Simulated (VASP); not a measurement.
Write the native input for VASP 6.6.1 that does the following.

```yaml
Task: single point
Functional: HSE06
Potentials_or_basis: VASP PAW PBE potentials, release 64 (Pb_d, O, S)
Cutoff: 520 eV
k_mesh: 6 × 6 × 1
Occupations: gaussian, width 0.01 eV
Spin: no spin polarisation
Dipole_correction: yes
Grid_for_exact_exchange_PRECFOCK: Normal
Further_INCAR_settings: ALGO = Normal; EDIFF = 1e-06; NBANDS = 20
Share_of_exact_exchange: 0.25
Screening_parameter: 0.2079 1/Å
```

The system is PbSO, a slab with vacuum.

```
Pb O S
1.0
     3.60086    0.00000    0.00000
    -1.80043    3.11844    0.00000
     0.00000    0.00000   29.36589
Pb O S
1 1 1
Direct
  0.00000 0.00000 0.31370
  0.33333 0.66667 0.34595
  0.66667 0.33333 0.25979
```

One way to write it, as run:

POSCAR

```
PbSO
1.0
    3.6008601086      0.0000000000      0.0000000000
   -1.8004300543      3.1184363295      0.0000000000
    0.0000000000      0.0000000000     29.3658943288
Pb O S
1 1 1
Direct
    0.0000000000      0.0000000000      0.3136998290
    0.3333333333      0.6666666667      0.3459465917
    0.6666666667      0.3333333333      0.2597875219
```

INCAR.step1

```
SYSTEM = PbSO
PREC = Accurate ; ENCUT = 520
EDIFF = 1E-5 ; ISMEAR = 0
SIGMA = 0.01 ; LREAL = .False.
LASPH = .True. ; NELM = 100
ALGO = Normal ; ISIF = 2
LWAVE = .True. ; LCHARG = .False.
LDIPOL = .True. ; IDIPOL = 3
DIPOL = 0.5 0.5 0.306 ; GGA = PE
NBANDS = 20
```

INCAR.step2

```
SYSTEM = PbSO
PREC = Accurate ; ENCUT = 520
EDIFF = 1E-6 ; ISMEAR = 0
SIGMA = 0.01 ; LREAL = .False.
LASPH = .True. ; NELM = 100
ALGO = Normal ; ISIF = 2
LWAVE = .False. ; LCHARG = .False.
LDIPOL = .True. ; IDIPOL = 3
DIPOL = 0.5 0.5 0.306 ; GGA = PE
LHFCALC = .True. ; HFSCREEN = 0.2079
PRECFOCK = Normal ; ISTART = 1
NBANDS = 20
```

KPOINTS

```
regular mesh
0
Gamma
  6 6 1
  0 0 0
```

Potentials or basis: VASP PAW PBE potentials, release 64 (Pb_d, O, S).

Launch:

```console
$ cat potpaw_PBE.64/Pb_d/POTCAR potpaw_PBE.64/O/POTCAR potpaw_PBE.64/S/POTCAR > POTCAR
$ cp INCAR.step1 INCAR
$ mpirun -np 1 vasp_std > vasp.out
$ cp INCAR.step2 INCAR
$ mpirun -np 1 vasp_std > vasp.out
```

Results of the run:

* Largest force: 0.328 eV/Å
* Band gap on the k mesh: 0.91 eV

Caveat: the PAW data sets were made with another functional, which shifts forces and pressure a little; spin-orbit coupling is left out, which moves the levels of the heavy elements.

Run time: 41 min on 1 thread of AMD EPYC 7R13 Processor (Zen 3) (shared host), peak memory 0.58 GiB.
